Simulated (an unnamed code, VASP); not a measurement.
## NaHF2 in VASP and in the unnamed code

File INCAR:

```
PREC = Accurate
ENCUT = 520
EDIFF = 1E-8
ISMEAR = -1
SIGMA = 0.02
LREAL = False
LASPH = True
NELM = 80
ALGO = Normal
ISIF = 2
LWAVE = False
LCHARG = False
GGA = CA
LEFG = True
NBANDS = 19
```

File KPOINTS:

```
regular mesh
0
Gamma
  10 10 10
```

Contents of POSCAR:

```
NaHF2
1.0
    1.7623449062      1.0174903060      4.7298520461
   -1.7623449062      1.0174903060      4.7298520461
    0.0000000000     -2.0349806121      4.7298520461
Na H F
1 1 2
Direct
    0.0000000000      0.0000000000      0.0000000000
    0.5000000000      0.5000000000      0.5000000000
    0.4100000000      0.4100000000      0.4100000000
    0.5900000000      0.5900000000      0.5900000000
```

Input for the unnamed code:

```yaml
crystal:
  lattice:
    - [1.7623449062, 1.017490306, 4.7298520461]
    - [-1.7623449062, 1.017490306, 4.7298520461]
    - [0.0, -2.0349806121, 4.7298520461]
  atoms:
    - { symbol: Na, position: [0.0, 0.0, 0.0] }
    - { symbol: H, position: [0.5, 0.5, 0.5] }
    - { symbol: F, position: [0.41, 0.41, 0.41] }
    - { symbol: F, position: [0.59, 0.59, 0.59] }
kpoints:
  mp_grid: { grid: [10, 10, 10] }
scf:
  occupations: { method: fermi_dirac, width: 0.02 }
hamiltonian:
  xc: lda
  pseudopotentials: { kind: paw }
output:
  forces: true
  stress: true
  eigenvalues: true
  efg: { contact_densities: true }
```

Change from the starting cell: volume scaled by 1.06, PAW files.

Alike in both runs: task electric field gradients; functional LDA; k mesh 10 × 10 × 10; occupations fermi-dirac, width 0.02 eV; no spin polarisation.

|  | VASP | unnamed code |
| --- | --- | --- |
| version | VASP 6.6.1 | unnamed code |
| potentials or method | VASP PAW LDA potentials, release 64 (Na_pv, H, F) | PAW with the unnamed code's default frozen-core files, scalar-relativistic |
| plane-wave cutoff (eV) | 520 | 420 |
| valence electrons in the cell | 22 | 24 |

```tsv
	VASP	unnamed code	unnamed code less VASP
gap on the k mesh at the Fermi level (eV)	6.12	6.15	+0.031
pressure (GPa)	-8.8	-8.8	+0.04
traceless stress, the component that is largest in VASP (GPa)	-11.66	-12.00	-0.340
rms of the force components (eV/Å)	0.922	0.942	+0.0198
size of Vzz on the site where it differs most (V/Å²)	122.1	120.0	-2.08
```

LDA's correlation is that of Perdew and Zunger in VASP and of Perdew and Wang (1992) in the unnamed code. Atom by atom the forces differ by 0.020 eV/Å (rms over components). VASP's potentials hold 22 valence electrons a cell and the unnamed code's 24, so a difference there can come from the potentials and not from the codes.

Time and hardware:

- unnamed code: 4.2 s of wall time on 1 thread of an Arm Neoverse V2, started by `dft run input.yaml --threads 1 --pin off --max-ram 4096MiB --backend cpu --events-out ev --progress --plain --runs-dir out`.

Each time is that of a single run on a shared host, so it is rough. A time includes anything else that the run computed. The unnamed code was a development build.
